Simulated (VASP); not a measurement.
Input of a VASP 6.6.1 run:

INCAR

```
  ALGO = Normal
  EDIFF = 1E-7
  EDIFFG = -0.001
  ENCUT = 600
  GGA_COMPAT = False
  IBRION = 2
  ISIF = 3
  ISMEAR = -1
  LASPH = True
  LCHARG = False
  LREAL = False
  LWAVE = False
  NELM = 120
  NELMIN = 4
  NSW = 80
  PREC = Accurate
  SIGMA = 0.15
```

Contents of KPOINTS:

```
k-points
0
Gamma
  16 16 16
```

File POSCAR:

```
Re
1.0
   -1.5343782011      1.5343782011      1.5343782011
    1.5343782011     -1.5343782011      1.5343782011
    1.5343782011      1.5343782011     -1.5343782011
Re
1
Direct
    0.0000000000      0.0000000000      0.0000000000
```

Potentials or basis: VASP PAW LDA potentials, release 64 (Re).

Command:

```console
$ cat potpaw_LDA.64/Re/POTCAR > POTCAR
$ mpirun -np 1 vasp_std > vasp.out
```

(1) Predict the relaxed cell.

(2) Estimate the space group after relaxing (to 0.1 Å).

Answers

(1) a = 2.663 Å, b = 2.663 Å, c = 2.663 Å, α = 109.47°, β = 109.47°, γ = 109.47°.

(2) Im-3m (No. 229).

The LDA cell relaxation behind this needed 1.9 min of wall time on one MPI rank of Intel Xeon 8481C. The host was shared, so the time is rough.
